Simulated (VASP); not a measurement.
A run of VASP 6.6.1 is set up as follows.

The input INCAR:

```
SYSTEM = PbSe2
  PREC = Accurate
  ENCUT = 500
  EDIFF = 1E-6
  ISMEAR = 1
  SIGMA = 0.05
  LREAL = .FALSE.
  LASPH = .TRUE.
  NELM = 120
  ALGO = Normal
  ISIF = 2
  LWAVE = .FALSE.
  LCHARG = .FALSE.
  GGA = PE
  NBANDS = 20
  GGA_COMPAT = .FALSE.
```

Contents of KPOINTS:

```
regular mesh
0
G
  4 4 4
  0 0 0
```

File POSCAR:

```
PbSe2
1.0
    0.0000000000      3.5363334643      3.5363334643
    3.5363334643      0.0000000000      3.5363334643
    3.5363334643      3.5363334643      0.0000000000
Pb Se
1 2
Direct
    0.0000000000      0.0000000000      0.0000000000
    0.2500000000      0.2500000000      0.2500000000
    0.7500000000      0.7500000000      0.7500000000
```

Potentials or basis: VASP PAW PBE potentials, release 64 (Pb_d, Se).

Command:

```console
$ cat potpaw_PBE.64/Pb_d/POTCAR potpaw_PBE.64/Se/POTCAR > POTCAR
$ mpirun -np 1 vasp_std > vasp.out
```

**Question.** Predict the band gap on the k mesh.

**Answer.** Zero (bands 13 and 14 overlap by 1.47 eV).

**Question.** Estimate the pressure.

**Answer.** 1.3 GPa.

Caveat: the k points lie up to 0.38 Å⁻¹ apart, too coarse for converged energies and pressures of a metal; the structure was generated, so it needn't be the stable form of PbSe2; spin-orbit coupling is left out, which moves the levels of the heavy elements.

Run time: the PBE single point behind this (3 atoms in its input) took 24 s (wall time) on one MPI rank of Intel Xeon 8481C. The host was shared with other jobs.
